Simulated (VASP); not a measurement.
# Gd2Mn3P: single point with PBE

Gd2Mn3P:

```
CELL_PARAMETERS angstrom
0.00000 3.66000 3.66000
3.66000 0.00000 3.66000
3.66000 3.66000 0.00000
ATOMIC_POSITIONS crystal
Gd 0.12500 0.12500 0.12500
Gd 0.87500 0.87500 0.87500
Mn 0.50000 0.50000 0.50000
Mn 0.50000 0.50000 0.00000
Mn 0.50000 0.00000 0.50000
P 0.00000 0.50000 0.50000
```

```yaml
Program: VASP 6.6.1
Task: single point
Functional: PBE
Potentials_or_basis: VASP PAW PBE potentials, release 64 (Gd, Mn_pv, P)
Cutoff: 600 eV
k_mesh: 3 × 3 × 3
Occupations: fermi-dirac, width 0.15 eV
Spin: collinear spin, ferrimagnetic start
Starting_moments: "[7.89, 7.89, -2.3, -2.3, -2.3, 0.04] μB"
Dipole_correction: no
Further_INCAR_settings: ALGO = Normal; EDIFF = 1e-06; NBANDS = 53
```

```json
{"Pressure": "1.6 GPa", "Largest force": "0.199 eV/Å", "Net moment": "-8.40 μB per cell", "Site moments": "Gd -6.96; Mn +2.13; P -0.03 μB", "Valence electrons inside the program's atomic spheres": "Gd 15.35; Mn 11.74; P 2.42"}
```

Forces on the atoms (eV/Å):
```
Gd  -0.115  0.115  0.115
Gd   0.115 -0.115 -0.115
Mn   0.000  0.000  0.000
Mn   0.000  0.000  0.000
Mn   0.000  0.000  0.000
P    0.000  0.000  0.000
```

Stress tensor (GPa, compression positive):
```
 1.56  1.70  1.70
 1.70  1.56 -1.70
 1.70 -1.70  1.56
```

Levels at points of the mesh, in eV from the Fermi level:
Spin up:
| k point | band 33 | band 34 | band 35 | band 36 | band 37 | band 38 | band 39 | band 40 |
| --- | --- | --- | --- | --- | --- | --- | --- | --- |
| (0.00, 0.00, 0.00) | -0.59 | -0.45 | -0.45 | -0.01 | -0.01 | 0.25 | 0.74 | 1.03 |
Spin down:
| k point | band 42 | band 43 | band 44 | band 45 | band 46 | band 47 |
| --- | --- | --- | --- | --- | --- | --- |
| (0.00, 0.00, 0.00) | -0.51 | -0.32 | -0.32 | -0.14 | -0.14 | 0.50 |

Wall time 12 min on 1 thread of Intel(R) Xeon(R) Processor (Emerald Rapids), on a shared host, peak memory 0.38 GiB.

Caveat: the k points lie up to 0.50 Å⁻¹ apart; spin-orbit coupling is left out, which moves the levels of the heavy elements; semilocal functionals describe open f shells poorly, which spoils levels, moments and volumes. The state reached can hang on the start; a lower one may exist.
